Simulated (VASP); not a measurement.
# La2O (P4/nmm) in VASP: single point with PBE

Aim: the single point of La2O with PBE.

All numbers are computed with VASP 6.6.1; they aren't measurements. Logs are shortened: lines on timing, memory, paths and dates and some standing lists are left out, and cuts for length are marked.

**1. The cell of the first run**

It takes space group P4/nmm (No. 129, tetragonal). The conventional cell has a = 4.263 Å, b = 4.263 Å, c = 9.486 Å, α = 90.00°, β = 90.00°, γ = 90.00°. La (site symmetry 4mm) has 4 O at 2.41 Å within 3.2 Å. Within 4.6 Å of La (site symmetry 4mm) lie 13 La at 3.32 to 4.32 Å and 4 O at 4.57 Å. O (site symmetry -4m2) has 4 La at 2.41 Å and 4 O at 3.01 Å within 3.2 Å.

**2. Single point, PBE**

Input file INCAR:

```
SYSTEM = La2O
ALGO = Normal ; EDIFF = 1E-6
ENCUT = 520 ; GGA = PE
ISIF = 2 ; ISMEAR = 0
LASPH = .True. ; LCHARG = .False.
LREAL = .False. ; LWAVE = .False.
NBANDS = 37 ; NELM = 60
PREC = Accurate ; SIGMA = 0.1
```

Input file KPOINTS:

```
k-points
0
Gamma
  8 8 4
  0 0 0
```

Input file POSCAR:

```
La2O
1.0
    4.2625515846      0.0000000000      0.0000000000
    0.0000000000      4.2625515846      0.0000000000
    0.0000000000      0.0000000000      9.4856381023
La O
4 2
Direct
    0.5000000000      0.0000000000      0.8824690463
    0.0000000000      0.5000000000      0.1175309537
    0.5000000000      0.0000000000      0.4265860958
    0.0000000000      0.5000000000      0.5734139042
    0.5000000000      0.5000000000      0.0000000000
    0.0000000000      0.0000000000      0.0000000000
```

Potentials or basis: VASP PAW PBE potentials, release 64 (La, O).

Launch:

```
cat potpaw_PBE.64/La/POTCAR potpaw_PBE.64/O/POTCAR > POTCAR
mpirun -np 1 vasp_std > vasp.out
```

OUTCAR:

```text
SYSTEM = La2O
   EDIFF = 1E-6
   ENCUT = 520
   GGA = PE
   ISIF = 2
   ISMEAR = 0
   LASPH = .True.
   LREAL = .False.
   NELM = 60
   PREC = Accurate

 ion  position               nearest neighbor table
   1  0.500  0.000  0.882-   5 2.41   6 2.41   5 2.41   6 2.41
   2  0.000  0.500  0.118-   5 2.41   6 2.41   6 2.41   5 2.41
   3  0.500  0.000  0.427-   4 3.32   4 3.32   4 3.32   4 3.32
   4  0.000  0.500  0.573-   3 3.32   3 3.32   3 3.32   3 3.32
   5  0.500  0.500  0.000-   1 2.41   2 2.41   1 2.41   2 2.41
   6  0.000  0.000  0.000-   1 2.41   2 2.41   2 2.41   1 2.41

  LATTYP: Found a simple tetragonal cell.
 ALAT       =     4.2625515846
 C/A-ratio  =     2.2253427118

  Lattice vectors:

 A1 = (   4.2625515846,   0.0000000000,   0.0000000000)
 A2 = (   0.0000000000,   4.2625515846,   0.0000000000)
 A3 = (   0.0000000000,   0.0000000000,   9.4856381023)

Analysis of symmetry for initial positions (statically):
=====================================================================
 Subroutine PRICEL returns:
 Original cell was already a primitive cell.

 Routine SETGRP: Setting up the symmetry group for a
 simple tetragonal supercell.

 Subroutine GETGRP returns: Found 16 space group operations
 (whereof  8 operations were pure point group operations)
 out of a pool of 16 trial point group operations.

The static configuration has the point symmetry D_2d.
 The point group associated with its full space group is D_4h.

Analysis of symmetry for dynamics (positions and initial velocities):
=====================================================================
 Subroutine PRICEL returns:
 Original cell was already a primitive cell.

 Routine SETGRP: Setting up the symmetry group for a
 simple tetragonal supercell.

 Subroutine GETGRP returns: Found 16 space group operations
 (whereof  8 operations were pure point group operations)
 out of a pool of 16 trial point group operations.

The dynamic configuration has the point symmetry D_2d.
 The point group associated with its full space group is D_4h.

 Subroutine INISYM returns: Found 16 space group operations
 (whereof  8 operations are pure point group operations),
 and found     1 'primitive' translations

----------------------------------------------------------------------------------------

                                     Primitive cell

  volume of cell :     172.3478

  direct lattice vectors                    reciprocal lattice vectors
     4.262551585  0.000000000  0.000000000     0.234601266  0.000000000  0.000000000
     0.000000000  4.262551585  0.000000000     0.000000000  0.234601266  0.000000000
     0.000000000  0.000000000  9.485638102     0.000000000  0.000000000  0.105422533

  length of vectors
     4.262551585  4.262551585  9.485638102     0.234601266  0.234601266  0.105422533

  position of ions in fractional coordinates (direct lattice)
     0.500000000  0.000000000  0.882469046
     0.000000000  0.500000000  0.117530954
     0.500000000  0.000000000  0.426586096
     0.000000000  0.500000000  0.573413904
     0.500000000  0.500000000  0.000000000
     0.000000000  0.000000000  0.000000000

  ion indices of the primitive-cell ions
   primitive index   ion index
                 1           1
                 2           2
                 3           3
                 4           4
                 5           5
                 6           6

----------------------------------------------------------------------------------------

 KPOINTS: k-points

Automatic generation of k-mesh.
 Grid dimensions read from file:
 generate k-points for:    8    8    4

 Generating k-lattice:

  Cartesian coordinates                     Fractional coordinates (reciprocal lattice)
     0.029325158  0.000000000  0.000000000     0.125000000  0.000000000  0.000000000
     0.000000000  0.029325158  0.000000000     0.000000000  0.125000000  0.000000000
     0.000000000  0.000000000  0.026355633     0.000000000  0.000000000  0.250000000

  Length of vectors
     0.029325158  0.029325158  0.026355633

  Shift w.r.t. Gamma in fractional coordinates (k-lattice)
     0.000000000  0.000000000  0.000000000

 Subroutine IBZKPT returns following result:
 ===========================================

 Found     45 irreducible k-points:

 Following reciprocal coordinates:
            Coordinates               Weight
  0.000000  0.000000  0.000000      1.000000
  0.125000  0.000000  0.000000      4.000000
  0.250000  0.000000  0.000000      4.000000
  0.375000  0.000000  0.000000      4.000000
  0.500000  0.000000  0.000000      2.000000
  0.125000  0.125000  0.000000      4.000000
[... 16 lines left out ...]
  0.375000  0.125000  0.250000     16.000000
  0.500000  0.125000  0.250000      8.000000
 [... further k-points ...]
   k-points           NKPTS =     45   k-points in BZ     NKDIM =     45   number of bands    NBANDS=     37
   number of dos      NEDOS =    301   number of ions     NIONS =      6
   total plane-waves  NPLWV =  73728
   dimension x,y,z NGX =    32 NGY =   32 NGZ =   72
   dimension x,y,z NGXF=    64 NGYF=   64 NGZF=  144
   ions per type =               4   2
   NGX,Y,Z   is equivalent  to a cutoff of  12.48, 12.48, 12.62 a.u.
   NGXF,Y,Z  is equivalent  to a cutoff of  24.96, 24.96, 25.24 a.u.
 SYSTEM =  La2O
   PREC   = accura    normal or accurate (medium, high low for compatibility)
   ISTART =      0    job   : 0-new  1-cont  2-samecut
   ICHARG =      2    charge: 1-file 2-atom 10-const
   ISPIN  =      1    spin polarized calculation?
   LNONCOLLINEAR =      F non collinear calculations
   LSORBIT =      F    spin-orbit coupling
   LASPH  =      T    aspherical Exc in radial PAW
   ENCUT  =  520.0 eV  38.22 Ry    6.18 a.u.   7.93  7.93 17.64*2*pi/ulx,y,z
   NELM   =     60;   NELMIN=  2; NELMDL= -5     # of ELM steps
   EDIFF  = 0.1E-05   stopping-criterion for ELM
   LREAL  =      F    real-space projection
   EDIFFG = 0.1E-04   stopping-criterion for IOM
   NSW    =      0    number of steps for IOM
   IBRION =     -1    ionic relax: 0-MD 1-quasi-New 2-CG
   NFREE  =      0    steps in history (QN), initial steepest desc. (CG)
   ISIF   =      2    stress and relaxation
   ISYM   =      2    0-nonsym 1-usesym 2-fastsym
   POTIM  = 0.5000    time-step for ionic-motion
   TEBEG  =    0.0;   TEEND  =   0.0 temperature during run
   PSTRESS=    0.0 pullay stress
   NELECT =      56.0000    total number of electrons
   NUPDOWN=      -1.0000    fix difference up-down
   EMIN   =  10.00;   EMAX   =-10.00  energy-range for DOS
   EFERMI =   0.00;   METHOD = LEGACY
   ISMEAR =     0;   SIGMA  =   0.10  broadening in eV -4-tet -1-fermi 0-gaus
   EFERMI_NEDOS =   21; number of points for ismear=-14 and -15
   IALGO  =     38    algorithm
   IMIX   =      4    mixing-type and parameters
     AMIX     =   0.40;   BMIX     =  1.00
     AMIX_MAG =   1.60;   BMIX_MAG =  1.00
  volume/ion in A,a.u.               =      28.72       193.84
  Fermi-wavevector in a.u.,A,eV,Ry     =   1.125474  2.126838 17.234394  1.266692
  Thomas-Fermi vector in A             =   2.262151
   LORBIT       =      0    0 simple, 1 ext, 2 COOP (PROOUT), +10 PAW based schemes
   GGA     = PE    functional components
   LHFCALC =     F    Hartree Fock is set to
   AEXX    =    0.0000 exact exchange contribution
   IVDW    =     0    specifies the selected vdW correction
   LEPSILON=     F    determine dielectric tensor
   LRPA    =     F    only Hartree local field effects (RPA)
 non-spin polarized calculation
 Gauss-broadening in eV      SIGMA  =   0.10
  energy-cutoff  :      520.00
  volume of cell :      172.35
 maximum number of plane-waves:      4676
 NGX is ok and might be reduce to    32
   NGX = 15   NGY = 15   NGZ = 35

 number of electron      55.9999980 magnetization

 Free energy of the ion-electron system (eV)
  ---------------------------------------------------
  ext. energy  EPLUGINS =         0.00000000
  ---------------------------------------------------
  free energy    TOTEN  =       -40.37552311 eV

  energy without entropy =      -40.36066661  energy(sigma->0) =      -40.36809486

 E-fermi :   7.1938     XC(G=0):  -9.3158

 val. band max:        7.1760746122   @ k =   0.1250   0.1250   0.5000
 cond. band min:       7.2542601350   @ k =   0.2500   0.0000   0.5000
 fundamental gap:      0.0781855228
 Fermi energy:         7.1937955296

 k-point     1 :       0.0000    0.0000    0.0000
  band No.  band energies     occupation
      1     -25.8674      2.00000
      2     -25.8257      2.00000
      3     -25.6227      2.00000
      4     -25.3907      2.00000
      5     -12.7122      2.00000
      6     -11.8300      2.00000
[... 29 lines left out ...]
     36       8.6688      0.00000
     37       8.6688      0.00000

 k-point     2 :       0.1250    0.0000    0.0000
  band No.  band energies     occupation
      1     -25.8494      2.00000
      2     -25.8125      2.00000
      3     -25.6262      2.00000
      4     -25.4071      2.00000
      5     -12.7592      2.00000
      6     -12.0318      2.00000
[... 29 lines left out ...]
     36       8.7113      0.00000
     37       8.7456      0.00000

 k-point     3 :       0.2500    0.0000    0.0000
  band No.  band energies     occupation
      1     -25.8018      2.00000
      2     -25.7732      2.00000
      3     -25.6384      2.00000
      4     -25.4544      2.00000
      5     -12.8653      2.00000
      6     -12.4179      2.00000
[... 29 lines left out ...]
     36       8.8082      0.00000
     37       8.8799      0.00000
[... 761 lines left out ...]
 k-point    23 :       0.3750    0.1250    0.2500
  band No.  band energies     occupation
      1     -25.7384      2.00000
      2     -25.6968      2.00000
      3     -25.6599      2.00000
      4     -25.5316      2.00000
      5     -13.0019      2.00000
      6     -12.8237      2.00000
[... 29 lines left out ...]
     36       8.7864      0.00000
     37       8.8257      0.00000

 k-point    24 :       0.5000    0.1250    0.2500
  band No.  band energies     occupation
      1     -25.6948      2.00000
      2     -25.6948      2.00000
      3     -25.6126      2.00000
      4     -25.6126      2.00000
      5     -12.9864      2.00000
      6     -12.9864      2.00000
[... 29 lines left out ...]
     36       8.7114      0.00000
     37       8.8246      0.00000

 [... further k-points ...]

------------------------ aborting loop because EDIFF is reached ----------------------------------------

  FORCE on cell =-STRESS in cart. coord.  units (eV):
  Direction    XX          YY          ZZ          XY          YZ          ZX
  --------------------------------------------------------------------------------------
  -------------------------------------------------------------------------------------
  Total       -0.1049765     -0.1049765     -0.1375483      0.0000000      0.0000000     -0.0000000
  in kB       -0.9758812     -0.9758812     -1.2786740      0.0000000      0.0000000     -0.0000000
  external PRESSURE =      -1.0768121 kB  Pullay stress =       0.0000000 kB

 VOLUME and BASIS-vectors are now :
 -----------------------------------------------------------------------------
  energy-cutoff  :      520.00
  volume of cell :      172.35
      direct lattice vectors                 reciprocal lattice vectors
     4.262551585  0.000000000  0.000000000     0.234601266  0.000000000  0.000000000
     0.000000000  4.262551585  0.000000000     0.000000000  0.234601266  0.000000000
     0.000000000  0.000000000  9.485638102     0.000000000  0.000000000  0.105422533

 POSITION                                       TOTAL-FORCE (eV/Angst)
 -----------------------------------------------------------------------------------
      2.13128      0.00000      8.37078        -0.000000      0.000000      0.007135
      0.00000      2.13128      1.11486         0.000000     -0.000000     -0.007135
      2.13128      0.00000      4.04644        -0.000000      0.000000      0.002019
      0.00000      2.13128      5.43920        -0.000000     -0.000000     -0.002019
      2.13128      2.13128      0.00000         0.000000      0.000000     -0.000000
      0.00000      0.00000      0.00000        -0.000000      0.000000     -0.000000
 -----------------------------------------------------------------------------------
    total drift:                                0.000000     -0.000000     -0.000000

  FREE ENERGIE OF THE ION-ELECTRON SYSTEM (eV)
  ---------------------------------------------------
  free  energy   TOTEN  =       -40.3755231106 eV

  energy  without entropy=      -40.3606666075  energy(sigma->0) =      -40.36809486
```

Run time: 2.8 min. Hardware: 1 thread of Intel Xeon 6975P-C (Granite Rapids), shared host; peak memory 0.41 GiB.

Results:

```
Free energy            : -40.3755 eV
Pressure               : -0.1 GPa
Largest force          : 0.007 eV/Å
Band gap on the k mesh : zero (bands 28 and 29 overlap by 0.33 eV)
```

Forces on the atoms (eV/Å):
```
La   0.000  0.000  0.007
La   0.000  0.000 -0.007
La   0.000  0.000  0.002
La   0.000  0.000 -0.002
O    0.000  0.000  0.000
O    0.000  0.000  0.000
```

Caveat: spin-orbit coupling is left out, which moves the levels of the heavy elements.

The gap in the log of VASP goes by the Fermi energy; the results here count the filled bands.